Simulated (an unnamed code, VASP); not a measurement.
## Se: VASP beside the unnamed code

```xyz
4
Lattice="4.8682 0.0000 0.0000 0.0000 7.9093 0.0000 0.0000 0.0000 2.7402" Properties=species:S:1:pos:R:3 pbc="T T T"
Se    3.2815    3.1720    0.7230
Se    4.0207    7.1267    2.0172
Se    1.5866    4.7373    0.7230
Se    0.8475    0.7827    2.0172
```

Alike in both runs: task single point; functional PBE; k mesh 10 × 6 × 16; occupations gaussian, width 0.1 eV; no spin polarisation.

|  | VASP | unnamed code |
| --- | --- | --- |
| version | VASP 6.6.1 | unnamed code |
| potentials or method | VASP PAW PBE potentials, release 64 (Se) | scalar-relativistic, plane waves, PAW |
| plane-wave cutoff (eV) | 520 | 420 |
| valence electrons in the cell | 24 | 64 |

The unnamed code gave:

| Item | Value |
| --- | --- |
| gap on the k mesh at the Fermi level (eV) | none |
| pressure (GPa) | 1.7 |
| traceless stress, the component that is largest in VASP (GPa) | -2.32 |
| rms of the force components (eV/Å) | 0.375 |

Question: Which values does VASP return?

Answer: gap on the k mesh at the Fermi level (eV): none; pressure (GPa): 1.8; traceless stress, the component that is largest in VASP (GPa): -2.39; rms of the force components (eV/Å): 0.398.

Atom by atom the forces differ by 0.023 eV/Å (rms over components). A gap of «none» marks a metal or a gap that the smearing closes. VASP's potentials hold 24 valence electrons a cell and the unnamed code's 64, so a difference there can come from the potentials and not from the codes.
